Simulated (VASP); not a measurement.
# Ga16CuN16 (a cell with a defect): single point with PBE

System: Ga16CuN16 (a cell with a defect).

```
Ga N Cu
1.0
     6.43724    0.00000    0.00000
    -3.21862    5.57482    0.00000
     0.00000    0.00000   10.48707
Ga N Cu
16 16 1
Cartesian
  1.6443 0.9275 2.6285
  -0.0040 1.8376 5.2375
  1.6299 0.9290 7.8505
  -0.0071 2.1071 10.5109
  0.0187 3.7077 2.7409
  -1.6339 4.6643 5.2362
  0.0127 3.7117 7.6660
  -1.4218 4.5311 10.5246
  4.8376 0.9255 2.6275
  3.2143 1.8637 5.2351
  4.8325 0.9296 7.8467
  3.2154 1.8591 10.5198
  3.2394 3.6911 2.6304
  1.6284 4.6648 5.2381
  3.2328 3.7026 7.8475
  1.4000 4.5252 10.5110
  1.6087 0.9347 4.5837
  0.0225 1.8894 1.9834
  1.6342 0.9651 9.8404
  0.0105 1.8322 7.2072
  0.0001 3.7209 4.6655
  -1.5597 4.6192 1.9979
  -0.0126 3.7313 9.6524
  -1.6163 4.6539 7.2069
  4.8262 0.9344 4.5855
  3.2398 1.8493 1.9855
  4.7952 0.9573 9.8355
  3.2289 1.8551 7.2088
  3.2175 3.7198 4.5852
  1.5955 4.6139 1.9849
  3.2133 3.6847 9.8420
  1.6402 4.6551 7.2089
  -0.0138 0.0121 0.1089
```

* Program: VASP 6.6.1
* Task: single point
* Functional: PBE
* Potentials or basis: VASP PAW PBE potentials, release 64 (Ga_d, N, Cu)
* Cutoff: 520 eV
* k mesh: 1 × 1 × 1, shifted
* Occupations: fermi-dirac, width 0.01 eV
* Spin: no spin polarisation
* Dipole correction: no
* Charge: 1
* Further INCAR settings: LREAL = Auto; ALGO = Normal; EDIFF = 1e-06; NBANDS = 172; NELECT = 298.0

| Quantity | Value |
| --- | --- |
| Largest force | 0.177 eV/Å |

Forces on the atoms (eV/Å):
```
Ga  -0.058  0.066 -0.009
Ga   0.064 -0.011 -0.014
Ga  -0.046  0.029 -0.019
Ga   0.064  0.040 -0.013
Ga   0.004  0.001 -0.027
Ga   0.045 -0.030 -0.002
Ga  -0.046  0.039  0.011
Ga   0.164 -0.027 -0.062
Ga  -0.037  0.030 -0.021
Ga   0.047 -0.020 -0.014
Ga  -0.044  0.041 -0.005
Ga   0.042  0.017  0.016
Ga  -0.081  0.020 -0.007
Ga   0.051 -0.041 -0.015
Ga  -0.041  0.039  0.002
Ga  -0.018 -0.027  0.026
N    0.005 -0.012  0.016
N   -0.067 -0.006  0.058
N   -0.016 -0.105  0.019
N    0.015  0.008  0.020
N   -0.003 -0.008  0.006
N    0.004 -0.009 -0.056
N   -0.026 -0.011  0.027
N   -0.023  0.008  0.016
N    0.002 -0.015 -0.023
N   -0.011 -0.003 -0.008
N   -0.058 -0.001  0.011
N   -0.004  0.001  0.017
N    0.005 -0.001  0.017
N   -0.019  0.053  0.038
N    0.018 -0.036 -0.017
N   -0.001 -0.033  0.011
Cu   0.071  0.005  0.002
```

Levels at points of the mesh, in eV from the Fermi level:
| k point | band 145 | band 146 | band 147 | band 148 | band 149 | band 150 | band 151 | band 152 | band 153 | band 154 |
| --- | --- | --- | --- | --- | --- | --- | --- | --- | --- | --- |
| (0.25, 0.25, 0.25) | -0.97 | -0.88 | -0.73 | -0.54 | -0.32 | 3.35 | 3.99 | 4.17 | 4.44 | 4.62 |

It took 27 min on 1 thread of AMD EPYC 7R43 64-Core Processor (Zen 3), on a shared host, peak memory 0.54 GiB.

Caveat: the k points lie up to 0.56 Å⁻¹ apart; the cell carries a net charge on a neutralising background, which shifts energy and pressure; the cell is charged against a uniform background, so pressure and absolute levels hang on convention.
